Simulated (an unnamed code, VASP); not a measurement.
# Two plane-wave programs on LiH

```
CELL_PARAMETERS angstrom
0.00000 2.00148 2.00148
2.00148 0.00000 2.00148
2.00148 2.00148 0.00000
ATOMIC_POSITIONS crystal
Li 0.00000 0.00000 0.00000
H 0.50000 0.50000 0.50000
```

Alike in both runs: task single point; functional HSE06; k mesh 8 × 8 × 8; occupations fermi-dirac, width 0.02 eV; no spin polarisation.

|  | VASP | unnamed code |
| --- | --- | --- |
| version | VASP 6.6.1 | unnamed code |
| potentials or method | VASP PAW PBE potentials, release 64 (Li_sv, H) | PAW plane waves |
| plane-wave cutoff (eV) | 520 | 420 |
| valence electrons in the cell | 4 | 4 |

```tsv
	VASP	unnamed code	unnamed code less VASP
gap on the k mesh at the Fermi level (eV)	3.97	3.97	+0.001
```

With one functional, cell and mesh, what is left measures potentials, basis and numerics. The unnamed code's warnings: stress exchange threshold loose, stress scf threshold loose.

Noted on VASP's run: the cutoff is under 1.25 times that of the potentials, so the pressure is a little rough.

Time and hardware:

|  | VASP | unnamed code |
| --- | --- | --- |
| wall time | not given | 20 s |
| run on | 1 core | 2 threads |
| processor | virtual AMD Turin | Arm Neoverse V1 |
| launch command | `mpirun -np 1 vasp_std > vasp.out` | `dft run input.yaml --threads 2 --pin off --max-ram 5632MiB --backend cpu --events-out ev --progress --plain --runs-dir out` |

Each time is that of a single run on a host shared with other jobs, which can slow it. A run may also have computed things that aren't shown. The unnamed code was a development build. These times show the scale of the cost.
